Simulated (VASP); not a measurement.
Input of a VASP 6.6.1 run:

Contents of POSCAR:

```
MgO
1.0
    0.0000000000      2.0843698767      2.0843698767
    2.0843698767      0.0000000000      2.0843698767
    2.0843698767      2.0843698767      0.0000000000
Mg O
1 1
Direct
    0.0000000000      0.0000000000      0.0000000000
    0.5000000000      0.5000000000      0.5000000000
```

Contents of INCAR.step1:

```
SYSTEM = MgO
PREC = Accurate
ENCUT = 660
ISMEAR = 0
SIGMA = 0.01
LREAL = .FALSE.
LASPH = .TRUE.
NELM = 120
GGA = PE
ALGO = Normal
EDIFF = 1E-5
LWAVE = .TRUE.
LCHARG = .FALSE.
GGA_COMPAT = .FALSE.
IBRION = 2
ISIF = 3
EDIFFG = -0.005
NELMIN = 4
NSW = 100
```

File INCAR.step2:

```
SYSTEM = MgO
PREC = Accurate
ENCUT = 660
EDIFF = 1E-7
ISMEAR = 0
SIGMA = 0.01
LREAL = .FALSE.
LASPH = .TRUE.
NELM = 120
ALGO = Normal
ISIF = 3
LWAVE = .FALSE.
LCHARG = .FALSE.
METAGGA = R2SCAN
LMIXTAU = .TRUE.
IBRION = 2
NSW = 80
EDIFFG = -0.002
PSTRESS = 43.0
ISTART = 1
GGA_COMPAT = .FALSE.
NELMIN = 4
```

Contents of KPOINTS:

```
regular mesh
0
G
  10 10 10
  0 0 0
```

Potentials or basis: VASP PAW PBE potentials, release 64 (Mg, O).

Launch:

```sh
$ cat potpaw_PBE.64/Mg/POTCAR potpaw_PBE.64/O/POTCAR > POTCAR
$ cp INCAR.step1 INCAR
$ mpirun -np 1 vasp_std > vasp.out
$ cp INCAR.step2 INCAR
$ mpirun -np 1 vasp_std > vasp.out
```

(1) Estimate the space group after relaxing (to 0.1 Å).

(2) Predict the relaxed volume.

(3) Predict the band gap on the k mesh.

(4) What does it give for the relaxed cell?

Answers

(1) Fm-3m (No. 225).

(2) 8.99 Å³/atom.

(3) 6.00 eV.

(4) a = 2.941 Å, b = 2.941 Å, c = 2.941 Å, α = 60.00°, β = 60.00°, γ = 60.00°.

Caveat: the cell is relaxed towards a set pressure, so the run minimises the enthalpy, not the energy; the PAW data sets were made with another functional, which shifts forces and pressure a little.

The r2SCAN cell relaxation behind this (2 atoms in its input) took 2.3 min on one MPI rank of Intel Xeon 8481C. The host was shared with other jobs.
